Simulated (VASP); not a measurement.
# NdMo in VASP: further runs

The runs below take NdMo through single point, with PBE.

Program: VASP 6.6.1. These are calculated values, not measurements. Logs are shortened: lines on timing, memory, paths and dates and some standing lists are left out, and cuts for length are marked.

**1. The cell of the first run**

Symmetry: Pm-3m, No. 221, cubic system. The conventional cell has a = 3.591 Å, b = 3.591 Å, c = 3.591 Å, α = 90.00°, β = 90.00°, γ = 90.00°. Nd (site symmetry m-3m) has 8 Mo at 3.11 Å and 6 Nd at 3.59 Å within 4.1 Å. Mo (site symmetry m-3m) has 8 Nd at 3.11 Å and 6 Mo at 3.59 Å within 4.1 Å.

The cell was generated, and may not be a known phase.

**2. Single point, PBE**

The input, INCAR:

```
PREC = Accurate
ENCUT = 600
EDIFF = 1E-6
ISMEAR = 0
SIGMA = 0.2
LREAL = False
LASPH = True
NELM = 200
ALGO = Normal
ISIF = 2
LWAVE = False
LCHARG = True
GGA = PE
LELF = True
LVHAR = True
NBANDS = 21
GGA_COMPAT = False
LMAXMIX = 6
```

The input, KPOINTS:

```
regular mesh
0
Gamma
  5 5 5
```

The input, POSCAR:

```
NdMo
1.0
    3.5913304500      0.0000000000      0.0000000000
    0.0000000000      3.5913304500      0.0000000000
    0.0000000000      0.0000000000      3.5913304500
Nd Mo
1 1
Direct
    0.0000000000      0.0000000000      0.0000000000
    0.5000000000      0.5000000000      0.5000000000
```

Potentials or basis: VASP PAW PBE potentials, release 64 (Nd, Mo_sv).

Started as:

```sh
$ cat potpaw_PBE.64/Nd/POTCAR potpaw_PBE.64/Mo_sv/POTCAR > POTCAR
$ mpirun -np 1 vasp_std > vasp.out
```

OUTCAR:

```text
PREC = Accurate
   ENCUT = 600
   EDIFF = 1E-6
   ISMEAR = 0
   LREAL = False
   LASPH = True
   NELM = 200
   ISIF = 2
   GGA = PE

 ion  position               nearest neighbor table
   1  0.000  0.000  0.000-   2 3.11   2 3.11   2 3.11   2 3.11   2 3.11   2 3.11   2 3.11   2 3.11

   2  0.500  0.500  0.500-   1 3.11   1 3.11   1 3.11   1 3.11   1 3.11   1 3.11   1 3.11   1 3.11

  LATTYP: Found a simple cubic cell.
 ALAT       =     3.5913304500

  Lattice vectors:

 A1 = (   3.5913304500,   0.0000000000,   0.0000000000)
 A2 = (   0.0000000000,   3.5913304500,   0.0000000000)
 A3 = (   0.0000000000,   0.0000000000,   3.5913304500)

Analysis of symmetry for initial positions (statically):
=====================================================================
 Subroutine PRICEL returns:
 Original cell was already a primitive cell.

 Routine SETGRP: Setting up the symmetry group for a
 simple cubic supercell.

 Subroutine GETGRP returns: Found 48 space group operations
 (whereof 48 operations were pure point group operations)
 out of a pool of 48 trial point group operations.

The static configuration has the point symmetry O_h .

Analysis of symmetry for dynamics (positions and initial velocities):
=====================================================================
 Subroutine PRICEL returns:
 Original cell was already a primitive cell.

 Routine SETGRP: Setting up the symmetry group for a
 simple cubic supercell.

 Subroutine GETGRP returns: Found 48 space group operations
 (whereof 48 operations were pure point group operations)
 out of a pool of 48 trial point group operations.

The dynamic configuration has the point symmetry O_h .

 Subroutine INISYM returns: Found 48 space group operations
 (whereof 48 operations are pure point group operations),
 and found     1 'primitive' translations

----------------------------------------------------------------------------------------

                                     Primitive cell

  volume of cell :      46.3197

  direct lattice vectors                    reciprocal lattice vectors
     3.591330450  0.000000000  0.000000000     0.278448339  0.000000000  0.000000000
     0.000000000  3.591330450  0.000000000     0.000000000  0.278448339  0.000000000
     0.000000000  0.000000000  3.591330450     0.000000000  0.000000000  0.278448339

  length of vectors
     3.591330450  3.591330450  3.591330450     0.278448339  0.278448339  0.278448339

  position of ions in fractional coordinates (direct lattice)
     0.000000000  0.000000000  0.000000000
     0.500000000  0.500000000  0.500000000

  ion indices of the primitive-cell ions
   primitive index   ion index
                 1           1
                 2           2

----------------------------------------------------------------------------------------

 KPOINTS: regular mesh

Automatic generation of k-mesh.
 Grid dimensions read from file:
 generate k-points for:    5    5    5

 Generating k-lattice:

  Cartesian coordinates                     Fractional coordinates (reciprocal lattice)
     0.055689668  0.000000000  0.000000000     0.200000000  0.000000000  0.000000000
     0.000000000  0.055689668  0.000000000     0.000000000  0.200000000  0.000000000
     0.000000000  0.000000000  0.055689668     0.000000000  0.000000000  0.200000000

  Length of vectors
     0.055689668  0.055689668  0.055689668

  Shift w.r.t. Gamma in fractional coordinates (k-lattice)
     0.000000000  0.000000000  0.000000000

 Subroutine IBZKPT returns following result:
 ===========================================

 Found     10 irreducible k-points:

 Following reciprocal coordinates:
            Coordinates               Weight
  0.000000  0.000000  0.000000      1.000000
  0.200000  0.000000  0.000000      6.000000
  0.400000  0.000000  0.000000      6.000000
  0.200000  0.200000  0.000000     12.000000
  0.400000  0.200000  0.000000     24.000000
  0.400000  0.400000  0.000000     12.000000
  0.200000  0.200000  0.200000      8.000000
  0.400000  0.200000  0.200000     24.000000
  0.400000  0.400000  0.200000     24.000000
  0.400000  0.400000  0.400000      8.000000
   k-points           NKPTS =     10   k-points in BZ     NKDIM =     10   number of bands    NBANDS=     21
   number of dos      NEDOS =    301   number of ions     NIONS =      2
   total plane-waves  NPLWV =  27000
   dimension x,y,z NGX =    30 NGY =   30 NGZ =   30
   dimension x,y,z NGXF=    60 NGYF=   60 NGZF=   60
   ions per type =               1   1
   NGX,Y,Z   is equivalent  to a cutoff of  13.89, 13.89, 13.89 a.u.
   NGXF,Y,Z  is equivalent  to a cutoff of  27.77, 27.77, 27.77 a.u.
 SYSTEM =  unknown system
   PREC   = accura    normal or accurate (medium, high low for compatibility)
   ISTART =      0    job   : 0-new  1-cont  2-samecut
   ICHARG =      2    charge: 1-file 2-atom 10-const
   ISPIN  =      1    spin polarized calculation?
   LNONCOLLINEAR =      F non collinear calculations
   LSORBIT =      F    spin-orbit coupling
   LASPH  =      T    aspherical Exc in radial PAW
   ENCUT  =  600.0 eV  44.10 Ry    6.64 a.u.   7.17  7.17  7.17*2*pi/ulx,y,z
   NELM   =    200;   NELMIN=  2; NELMDL= -5     # of ELM steps
   EDIFF  = 0.1E-05   stopping-criterion for ELM
   LREAL  =      F    real-space projection
   EDIFFG = 0.1E-04   stopping-criterion for IOM
   NSW    =      0    number of steps for IOM
   IBRION =     -1    ionic relax: 0-MD 1-quasi-New 2-CG
   NFREE  =      0    steps in history (QN), initial steepest desc. (CG)
   ISIF   =      2    stress and relaxation
   ISYM   =      2    0-nonsym 1-usesym 2-fastsym
   POTIM  = 0.5000    time-step for ionic-motion
   TEBEG  =    0.0;   TEEND  =   0.0 temperature during run
   PSTRESS=    0.0 pullay stress
   NELECT =      28.0000    total number of electrons
   NUPDOWN=      -1.0000    fix difference up-down
   EMIN   =  10.00;   EMAX   =-10.00  energy-range for DOS
   EFERMI =   0.00;   METHOD = LEGACY
   ISMEAR =     0;   SIGMA  =   0.20  broadening in eV -4-tet -1-fermi 0-gaus
   EFERMI_NEDOS =   21; number of points for ismear=-14 and -15
   IALGO  =     38    algorithm
   IMIX   =      4    mixing-type and parameters
     AMIX     =   0.40;   BMIX     =  1.00
     AMIX_MAG =   1.60;   BMIX_MAG =  1.00
  volume/ion in A,a.u.               =      23.16       156.29
  Fermi-wavevector in a.u.,A,eV,Ry     =   1.384221  2.615799 26.069690  1.916068
  Thomas-Fermi vector in A             =   2.508746
   LORBIT       =      0    0 simple, 1 ext, 2 COOP (PROOUT), +10 PAW based schemes
   GGA     = PE    functional components
   LHFCALC =     F    Hartree Fock is set to
   AEXX    =    0.0000 exact exchange contribution
   IVDW    =     0    specifies the selected vdW correction
   LEPSILON=     F    determine dielectric tensor
   LRPA    =     F    only Hartree local field effects (RPA)
 non-spin polarized calculation
 Gauss-broadening in eV      SIGMA  =   0.20
  energy-cutoff  :      600.00
  volume of cell :       46.32
 maximum number of plane-waves:      1558
 NGX is ok and might be reduce to    30

 number of electron      28.0000001 magnetization

 Free energy of the ion-electron system (eV)
  ---------------------------------------------------
  ext. energy  EPLUGINS =         0.00000000
  ---------------------------------------------------
  free energy    TOTEN  =       -14.99489446 eV

  energy without entropy =      -14.72764772  energy(sigma->0) =      -14.86127109

 E-fermi :   7.1491     XC(G=0): -11.5454

 val. band max:        7.1422581576   @ k =   0.4000   0.4000   0.4000
 cond. band min:       7.1508031853   @ k =   0.4000   0.4000   0.0000
 fundamental gap:      0.0085450277
 Fermi energy:         7.1491143074

 k-point     1 :       0.0000    0.0000    0.0000
  band No.  band energies     occupation
      1     -53.1333      2.00000
      2     -29.3140      2.00000
      3     -27.2040      2.00000
      4     -27.2040      2.00000
      5     -27.2040      2.00000
      6     -10.2099      2.00000
[... 13 lines left out ...]
     20       7.4643      0.02585
     21       7.4643      0.02585

 k-point     2 :       0.2000    0.0000    0.0000
  band No.  band energies     occupation
      1     -53.1321      2.00000
      2     -29.3082      2.00000
      3     -27.2081      2.00000
      4     -27.2013      2.00000
      5     -27.2013      2.00000
      6     -10.5109      2.00000
[... 13 lines left out ...]
     20       7.8272      0.00000
     21       8.0422      0.00000

 k-point     3 :       0.4000    0.0000    0.0000
  band No.  band energies     occupation
      1     -53.1302      2.00000
      2     -29.2994      2.00000
      3     -27.2135      2.00000
      4     -27.1970      2.00000
      5     -27.1970      2.00000
      6     -10.9575      2.00000
[... 13 lines left out ...]
     20       8.1887      0.00000
     21       8.4900      0.00000

 k-point     4 :       0.2000    0.2000    0.0000
  band No.  band energies     occupation
      1     -53.1310      2.00000
      2     -29.2933      2.00000
      3     -27.2251      2.00000
      4     -27.1991      2.00000
      5     -27.1989      2.00000
      6     -10.5159      2.00000
[... 13 lines left out ...]
     20       7.9494      0.00000
     21       8.4725      0.00000

 k-point     5 :       0.4000    0.2000    0.0000
  band No.  band energies     occupation
      1     -53.1290      2.00000
      2     -29.2695      2.00000
      3     -27.2332      2.00000
      4     -27.2143      2.00000
      5     -27.1949      2.00000
      6     -10.8975      2.00000
[... 13 lines left out ...]
     20       8.0822      0.00000
     21       8.1211      0.00000

 k-point     6 :       0.4000    0.4000    0.0000
  band No.  band energies     occupation
      1     -53.1271      2.00000
      2     -29.2199      2.00000
      3     -27.2593      2.00000
      4     -27.2489      2.00000
      5     -27.1915      2.00000
      6     -10.8094      2.00000
[... 13 lines left out ...]
     20       8.3573      0.00000
     21       8.8519      0.00000

 k-point     7 :       0.2000    0.2000    0.2000
  band No.  band energies     occupation
      1     -53.1298      2.00000
      2     -29.2739      2.00000
      3     -27.2221      2.00000
      4     -27.2221      2.00000
      5     -27.1975      2.00000
      6     -10.4874      2.00000
[... 13 lines left out ...]
     20       7.7271      0.00004
     21       8.1104      0.00000

 k-point     8 :       0.4000    0.2000    0.2000
  band No.  band energies     occupation
      1     -53.1279      2.00000
      2     -29.2426      2.00000
      3     -27.2397      2.00000
      4     -27.2172      2.00000
      5     -27.2144      2.00000
      6     -10.8546      2.00000
[... 13 lines left out ...]
     20       7.7545      0.00002
     21       7.9135      0.00000

 k-point     9 :       0.4000    0.4000    0.2000
  band No.  band energies     occupation
      1     -53.1260      2.00000
      2     -29.1981      2.00000
      3     -27.2557      2.00000
      4     -27.2490      2.00000
      5     -27.2138      2.00000
      6     -10.7914      2.00000
[... 13 lines left out ...]
     20       8.1542      0.00000
     21       8.3775      0.00000

 k-point    10 :       0.4000    0.4000    0.4000
  band No.  band energies     occupation
      1     -53.1241      2.00000
      2     -29.1625      2.00000
      3     -27.2498      2.00000
      4     -27.2498      2.00000
      5     -27.2495      2.00000
      6     -10.7707      2.00000
[... 13 lines left out ...]
     20       7.6004      0.00142
     21       7.6004      0.00142

------------------------ aborting loop because EDIFF is reached ----------------------------------------

  FORCE on cell =-STRESS in cart. coord.  units (eV):
  Direction    XX          YY          ZZ          XY          YZ          ZX
  --------------------------------------------------------------------------------------
  -------------------------------------------------------------------------------------
  Total       -3.1462360     -3.1462360     -3.1462360      0.0000000     -0.0000000     -0.0000000
  in kB     -108.8267799   -108.8267799   -108.8267799      0.0000000     -0.0000000     -0.0000000
  external PRESSURE =    -108.8267799 kB  Pullay stress =       0.0000000 kB

 VOLUME and BASIS-vectors are now :
 -----------------------------------------------------------------------------
  energy-cutoff  :      600.00
  volume of cell :       46.32
      direct lattice vectors                 reciprocal lattice vectors
     3.591330450  0.000000000  0.000000000     0.278448339  0.000000000  0.000000000
     0.000000000  3.591330450  0.000000000     0.000000000  0.278448339  0.000000000
     0.000000000  0.000000000  3.591330450     0.000000000  0.000000000  0.278448339

 POSITION                                       TOTAL-FORCE (eV/Angst)
 -----------------------------------------------------------------------------------
      0.00000      0.00000      0.00000         0.000000      0.000000      0.000000
      1.79567      1.79567      1.79567         0.000000      0.000000      0.000000
 -----------------------------------------------------------------------------------
    total drift:                                0.000000      0.000000      0.000000

  FREE ENERGIE OF THE ION-ELECTRON SYSTEM (eV)
  ---------------------------------------------------
  free  energy   TOTEN  =       -14.9948944583 eV

  energy  without entropy=      -14.7276477187  energy(sigma->0) =      -14.86127109
```

Wall time 32 s (1 thread of Intel Xeon (Emerald Rapids), shared host); peak memory 0.18 GiB.

What came out:

- Free energy: -14.9949 eV
- Pressure: -10.9 GPa
- Band gap on the k mesh: zero (bands 14 and 15 overlap by 0.20 eV)

Levels at points of the mesh, in eV from the Fermi level:
```tsv
k point	band 12	band 13	band 14	band 15	band 16	band 17
(0.00, 0.00, 0.00)	0.17	0.17	0.17	0.19	0.19	0.19
```

Caveat: the highest band is partly filled, so the run has too few bands; the cell stands under tension; spin-orbit coupling is left out, which moves the levels of the heavy elements; semilocal functionals describe open f shells poorly, which spoils levels, moments and volumes. Spin polarisation is off, so any magnetic state and its effect on volume and gap are missing.

**3. Single point, PBE**

This run uses another cell than the first one, of 22.93 Å³/atom.

The input, INCAR:

```
SYSTEM = NdMo
  PREC = Accurate
  ENCUT = 600
  EDIFF = 1E-6
  ISMEAR = 0
  SIGMA = 0.2
  LREAL = .False.
  LASPH = .True.
  NELM = 200
  ALGO = Normal
  ISIF = 2
  LWAVE = .False.
  LCHARG = .True.
  GGA = PE
  LELF = .True.
  LVHAR = .True.
  NBANDS = 21
  GGA_COMPAT = .False.
  LMAXMIX = 6
```

The input, KPOINTS:

```
regular mesh
0
Gamma
  5 5 7
  0 0 0
```

The input, POSCAR:

```
NdMo
1.0
    3.6052646752      0.0000000000      0.0000000000
    0.0000000000      3.6052646752      0.0000000000
    0.0000000000      0.0000000000      3.5277498073
Nd Mo
1 1
Direct
    0.0000000000      0.0000000000      0.0000000000
    0.5000000000      0.5000000000      0.5000000000
```

Potentials or basis: VASP PAW PBE potentials, release 64 (Nd, Mo_sv).

Started as:

```sh
$ cat potpaw_PBE.64/Nd/POTCAR potpaw_PBE.64/Mo_sv/POTCAR > POTCAR
$ mpirun -np 1 vasp_std > vasp.out
```

OUTCAR:

```text
SYSTEM = NdMo
   PREC = Accurate
   ENCUT = 600
   EDIFF = 1E-6
   ISMEAR = 0
   LREAL = .False.
   LASPH = .True.
   NELM = 200
   ISIF = 2
   GGA = PE

 ion  position               nearest neighbor table
   1  0.000  0.000  0.000-   2 3.10   2 3.10   2 3.10   2 3.10   2 3.10   2 3.10   2 3.10   2 3.10

   2  0.500  0.500  0.500-   1 3.10   1 3.10   1 3.10   1 3.10   1 3.10   1 3.10   1 3.10   1 3.10

  LATTYP: Found a simple tetragonal cell.
 ALAT       =     3.6052646752
 C/A-ratio  =     0.9784995347

  Lattice vectors:

[... 762 lines left out ...]

  FORCE on cell =-STRESS in cart. coord.  units (eV):
  Direction    XX          YY          ZZ          XY          YZ          ZX
  --------------------------------------------------------------------------------------
  -------------------------------------------------------------------------------------
  Total       -3.0531923     -3.0531923     -2.8622442      0.0000000     -0.0000000      0.0000000
  in kB     -106.6823692   -106.6823692   -100.0104048      0.0000000     -0.0000000      0.0000000
  external PRESSURE =    -104.4583811 kB  Pullay stress =       0.0000000 kB

 VOLUME and BASIS-vectors are now :
 -----------------------------------------------------------------------------
  energy-cutoff  :      600.00
  volume of cell :       45.85
      direct lattice vectors                 reciprocal lattice vectors
     3.605264675  0.000000000  0.000000000     0.277372146  0.000000000  0.000000000
     0.000000000  3.605264675  0.000000000     0.000000000  0.277372146  0.000000000
     0.000000000  0.000000000  3.527749807     0.000000000  0.000000000  0.283466814

 POSITION                                       TOTAL-FORCE (eV/Angst)
 -----------------------------------------------------------------------------------
      0.00000      0.00000      0.00000         0.000000      0.000000      0.000000
      1.80263      1.80263      1.76387         0.000000      0.000000      0.000000
 -----------------------------------------------------------------------------------
    total drift:                                0.000000      0.000000      0.000000

  FREE ENERGIE OF THE ION-ELECTRON SYSTEM (eV)
  ---------------------------------------------------
  free  energy   TOTEN  =       -15.0322662211 eV

  energy  without entropy=      -14.7695705639  energy(sigma->0) =      -14.90091839
```

OSZICAR:

```text
N       E                     dE             d eps       ncg     rms          rms(c)
DAV:   1     0.274807837875E+03    0.27481E+03   -0.15050E+04  1278   0.415E+03
DAV:   2     0.756439738518E+01   -0.26724E+03   -0.25265E+03  1576   0.541E+02
DAV:   3    -0.188768945076E+02   -0.26441E+02   -0.24424E+02  1724   0.199E+02
[... 13 lines left out ...]
DAV:  17    -0.150322697945E+02    0.62853E-05   -0.14059E-05  1301   0.284E-02    0.351E-02
DAV:  18    -0.150322718710E+02   -0.20765E-05   -0.40743E-05  1182   0.827E-02    0.824E-02
DAV:  19    -0.150322684479E+02    0.34231E-05   -0.11756E-06   798   0.387E-02    0.432E-02
DAV:  20    -0.150322663074E+02    0.21405E-05   -0.24091E-06   844   0.363E-02    0.599E-03
DAV:  21    -0.150322662211E+02    0.86366E-07   -0.42309E-07   665   0.123E-02
   1 F= -.15032266E+02 E0= -.14900918E+02  d E =-.262696E+00
```

Run time: 51 s. Hardware: 1 thread of Intel Xeon (Emerald Rapids), shared host; peak memory 0.19 GiB.

What came out:

```yaml
Free_energy: -15.0323 eV
Pressure: -10.4 GPa
Band_gap_on_the_k_mesh: zero (bands 14 and 15 overlap by 0.22 eV)
```

Caveat: the cell stands under tension; spin-orbit coupling is left out, which moves the levels of the heavy elements; semilocal functionals describe open f shells poorly, which spoils levels, moments and volumes.

**4. Single point, PBE**

The input, INCAR:

```
PREC = Accurate
ENCUT = 500
EDIFF = 1E-6
ISMEAR = 0
SIGMA = 0.2
LREAL = False
LASPH = True
NELM = 200
ALGO = Normal
ISIF = 2
LWAVE = False
LCHARG = True
GGA = PE
LELF = True
LVHAR = True
NBANDS = 20
GGA_COMPAT = False
LMAXMIX = 6
```

The input, KPOINTS:

```
regular mesh
0
Gamma
  5 5 5
```

The input, POSCAR:

```
NdMo
1.0
    3.5913304500      0.0000000000      0.0000000000
    0.0000000000      3.5913304500      0.0000000000
    0.0000000000      0.0000000000      3.5913304500
Nd Mo
1 1
Direct
    0.0000000000      0.0000000000      0.0000000000
    0.5000000000      0.5000000000      0.5000000000
```

Potentials or basis: VASP PAW PBE potentials, release 64 (Nd_3, Mo_sv), 4f in core.

Started as:

```sh
$ cat potpaw_PBE.64/Nd_3/POTCAR potpaw_PBE.64/Mo_sv/POTCAR > POTCAR
$ mpirun -np 1 vasp_std > vasp.out
```

Wall time 7.2 s (1 thread of Intel Xeon Platinum 8488C (Sapphire Rapids), shared host); peak memory 0.15 GiB.

Results (log left out):

```yaml
Free_energy: -14.0601 eV
Pressure: -0.4 GPa
Band_gap_on_the_k_mesh: zero (an odd number of electrons rules out a gap without spin polarisation)
```

Levels at points of the mesh, in eV from the Fermi level:
```
           k point  band 8  band 9  band 10  band 11  band 12  band 13  band 14  band 15  band 16  band 17
(0.00, 0.00, 0.00)  -17.61   -4.60    -2.88    -2.88     0.19     0.19     0.19     3.44     3.44     6.93
```

Caveat: spin-orbit coupling is left out, which moves the levels of the heavy elements; the 4f electrons are frozen in the core, so they carry no moment and show no levels.

[end of part 1 of 2]

The gap in the log of VASP goes by the Fermi energy; the results here count the filled bands.